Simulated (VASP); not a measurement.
Input of a VASP 6.6.1 run:

The input INCAR:

```
  ALGO = Normal
  EDIFF = 1E-7
  EDIFFG = -0.025
  ENCUT = 600
  GGA = PE
  IBRION = 2
  ISIF = 3
  ISMEAR = 0
  LASPH = T
  LCHARG = F
  LREAL = F
  LWAVE = F
  NELM = 60
  NSW = 80
  PREC = Accurate
  SIGMA = 0.2
```

The input KPOINTS:

```
k-points
0
Gamma
  6 6 4
```

The input POSCAR:

```
Si3B5
1.0
    3.1026673737      0.0234117922     -0.0356929219
    0.0234117922      3.2153418887     -0.0191405210
   -0.1019683671     -0.0546810844      9.0281418020
Si B
3 5
Direct
   -0.0089276700      0.0069883526      0.0005644097
    0.4964496252      0.0060940794      0.1970787609
   -0.0138989598      0.5229614444      0.8089561771
    0.5076456897      0.4741499129      0.6666466534
    0.4945953920      0.4885948682      0.3311022555
    1.0389850135      0.4925467025      0.3960454579
   -0.0022503025      0.9852306519      0.5047000852
    0.4874012118      0.0234339880      0.5949062002
```

Potentials or basis: VASP PAW PBE potentials, release 64 (Si, B).

The run is started by

```bash
$ cat potpaw_PBE.64/Si/POTCAR potpaw_PBE.64/B/POTCAR > POTCAR
$ mpirun -np 1 vasp_std > vasp.out
```

Estimate the relaxed volume.

10.88 Å³/atom.

Estimate the space group after relaxing (to 0.1 Å).

C2 (No. 5).

Step by step:
| step | energy change (eV) | largest force (eV/Å) | pressure (GPa) | volume (Å³) |
| --- | --- | --- | --- | --- |
| 1 | 0.0000 | 3.3701 | 5.04 | 90.05 |
| 3 | -0.5253 | 0.6352 | -0.76 | 92.32 |
| 5 | -0.5702 | 0.4715 | -0.46 | 92.00 |
| 7 | -0.5937 | 0.3457 | 0.77 | 91.17 |
| 9 | -0.6150 | 0.3348 | -0.02 | 91.62 |
| 11 | -0.6624 | 0.4961 | -1.03 | 92.09 |
| 13 | -0.6905 | 0.7020 | -2.11 | 92.51 |
| 15 | -0.7181 | 0.7804 | -2.32 | 92.41 |
| 17 | -0.7345 | 1.3980 | -3.29 | 91.71 |
| 19 | -0.8044 | 1.1946 | -2.61 | 91.62 |
| 21 | -0.8939 | 2.2030 | 0.55 | 87.18 |
| 23 | -1.0575 | 1.8008 | -0.29 | 88.15 |
| 25 | -0.6765 | 5.5619 | 12.65 | 82.06 |
| 27 | -1.3327 | 1.7635 | 3.99 | 85.04 |
| 29 | -1.5426 | 1.3133 | 1.52 | 86.17 |
| 31 | -1.7897 | 0.6737 | -2.86 | 88.48 |
| 33 | -1.9137 | 0.6859 | 2.30 | 85.87 |
| 35 | -2.3138 | 1.3704 | 1.51 | 86.26 |
| 37 | -2.4259 | 1.9882 | 1.59 | 86.29 |
| 39 | -2.4741 | 2.2332 | 1.56 | 86.48 |
| 41 | -2.5580 | 1.6649 | 0.72 | 86.91 |
| 43 | -2.6823 | 1.6295 | -1.25 | 87.77 |
| 45 | -2.7325 | 0.6724 | -0.68 | 87.34 |
| 47 | -2.7582 | 0.2018 | 0.38 | 86.77 |
| 49 | -2.7642 | 0.1553 | -0.11 | 87.08 |
| 51 | -2.7670 | 0.0916 | -0.09 | 87.10 |
| 53 | -2.7691 | 0.0588 | 0.18 | 86.93 |
| 55 | -2.7703 | 0.0680 | -0.12 | 87.12 |
| 57 | -2.7711 | 0.0484 | 0.00 | 87.06 |
| 58 | -2.7713 | 0.0229 | 0.01 | 87.05 |

Caveat: an odd number of electrons without spin polarisation forces a metal; a magnetic or distorted state may lie lower.

Run time: the PBE cell relaxation behind this (8 atoms in its input) took 40 min on one MPI rank of Intel Xeon 6975P-C (Granite Rapids). The host was shared with other jobs.
